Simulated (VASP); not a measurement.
Here is a VASP 6.6.1 calculation.

The input POSCAR:

```
InGaN2
1.0
    3.3593733127      0.0000000000      0.0000000000
   -1.6796866563      2.9093026296      0.0000000000
    0.0000000000      0.0000000000      5.5048904137
In Ga N
1 1 2
Direct
    0.0000000000      0.0000000000      0.9976350867
    0.6666666667      0.3333333333      0.4954855885
    0.6666666667      0.3333333333      0.1098570050
    0.0000000000      0.0000000000      0.6022899880
```

Contents of INCAR.step1:

```
SYSTEM = InGaN2
PREC     = Accurate       ! precision mode
ENCUT    = 660            ! plane-wave cutoff, eV
ISMEAR   = 0              ! smearing method
SIGMA    = 0.05           ! smearing width, eV
LREAL    = .False.        ! projectors in reciprocal space
LASPH    = .True.         ! aspherical terms in the spheres
NELM     = 120            ! most SCF steps
NBANDS   = 26             ! bands
GGA      = PE             ! functional
ALGO     = Normal         ! electronic algorithm
EDIFF    = 1E-5           ! SCF threshold, eV
LWAVE    = .True.         ! write WAVECAR
LCHARG   = .False.        ! write CHGCAR
GGA_COMPAT= .False.
```

Contents of INCAR.step2:

```
SYSTEM = InGaN2
PREC     = Accurate       ! precision mode
ENCUT    = 660            ! plane-wave cutoff, eV
EDIFF    = 1E-6           ! SCF threshold, eV
ISMEAR   = 0              ! smearing method
SIGMA    = 0.05           ! smearing width, eV
LREAL    = .False.        ! projectors in reciprocal space
LASPH    = .True.         ! aspherical terms in the spheres
NELM     = 120            ! most SCF steps
ALGO     = Normal         ! electronic algorithm
ISIF     = 2              ! what is computed and relaxed
LWAVE    = .False.        ! write WAVECAR
LCHARG   = .True.         ! write CHGCAR
METAGGA  = R2SCAN         ! meta-GGA
LMIXTAU  = .True.       
LELF     = .True.         ! ELF
LVHAR    = .True.       
NBANDS   = 26             ! bands
ISTART   = 1            
GGA_COMPAT= .False.
```

File KPOINTS:

```
Automatic mesh
0
Gamma
  12 12 6
  0 0 0
```

Potentials or basis: VASP PAW PBE potentials, release 64 (In_d, Ga_d, N).

Launch:

```sh
$ cat potpaw_PBE.64/In_d/POTCAR potpaw_PBE.64/Ga_d/POTCAR potpaw_PBE.64/N/POTCAR > POTCAR
$ cp INCAR.step1 INCAR
$ mpirun -np 1 vasp_std > vasp.out
$ cp INCAR.step2 INCAR
$ mpirun -np 1 vasp_std > vasp.out
```

(1) What does it give for the band gap on the k mesh?

(2) Predict the largest force.

Results:

(1) 0.69 eV.

(2) 2.599 eV/Å.

Caveat: the cell differs from its parent crystal (atom 3 (N) moved by (+0.000, -0.200) A along x and z); semilocal functionals underestimate gaps, and a narrow one can read as zero; the PAW data sets were made with another functional, which shifts forces and pressure a little; spin-orbit coupling is left out, which moves the levels of the heavy elements.

Cost: the r2SCAN single point behind this (4 atoms in its input) took 20 min (wall time) on one MPI rank of virtual AMD Turin. The host was shared with other jobs.
